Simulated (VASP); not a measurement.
Here is a VASP 6.6.1 calculation.

File INCAR:

```
SYSTEM = MgCd2O3
PREC     = Accurate       ! precision mode
ENCUT    = 600            ! plane-wave cutoff, eV
EDIFF    = 1E-6           ! SCF threshold, eV
ISMEAR   = 0              ! smearing method
SIGMA    = 0.15           ! smearing width, eV
LREAL    = .FALSE.        ! projectors in reciprocal space
LASPH    = .TRUE.         ! aspherical terms in the spheres
NELM     = 120            ! most SCF steps
ALGO     = Normal         ! electronic algorithm
ISIF     = 2              ! what is computed and relaxed
LWAVE    = .FALSE.        ! write WAVECAR
LCHARG   = .TRUE.         ! write CHGCAR
GGA      = PE             ! functional
LELF     = .TRUE.         ! ELF
LVHAR    = .TRUE.       
NBANDS   = 31             ! bands
GGA_COMPAT= .FALSE.
```

KPOINTS

```
regular mesh
0
G
  3 3 3
  0 0 0
```

POSCAR

```
MgCd2O3
1.0
    2.8200041231     -4.5240171930      0.0000000000
    2.8200041231      4.5240171930      0.0000000000
    0.0000000000      0.0000000000      3.9142878745
Mg Cd O
1 2 3
Direct
    0.5000000000      0.5000000000      0.5000000000
    0.7920980533      0.2079019467      0.0000000000
    0.2079019467      0.7920980533      0.0000000000
    0.5000000000      0.5000000000      0.0000000000
    0.0000000000      0.0000000000      0.3159130112
    0.0000000000      0.0000000000      0.6840869888
```

Potentials or basis: VASP PAW PBE potentials, release 64 (Mg, Cd, O).

The run is started by

```bash
$ cat potpaw_PBE.64/Mg/POTCAR potpaw_PBE.64/Cd/POTCAR potpaw_PBE.64/O/POTCAR > POTCAR
$ mpirun -np 1 vasp_std > vasp.out
```

(1) Predict the pressure.

(2) Estimate the largest force.

(3) Predict the band gap on the k mesh.

## Answers

(1) 0.1 GPa.

(2) 0.132 eV/Å.

(3) 0.02 eV (least direct gap 0.29 eV).

Caveat: the k points lie up to 0.54 Å⁻¹ apart; semilocal functionals underestimate gaps, and a narrow one can read as zero.

The PBE single point behind this (6 atoms in its input) took 70 s on one MPI rank of Intel Xeon 8481C. The host was shared with other jobs, which can slow a run.
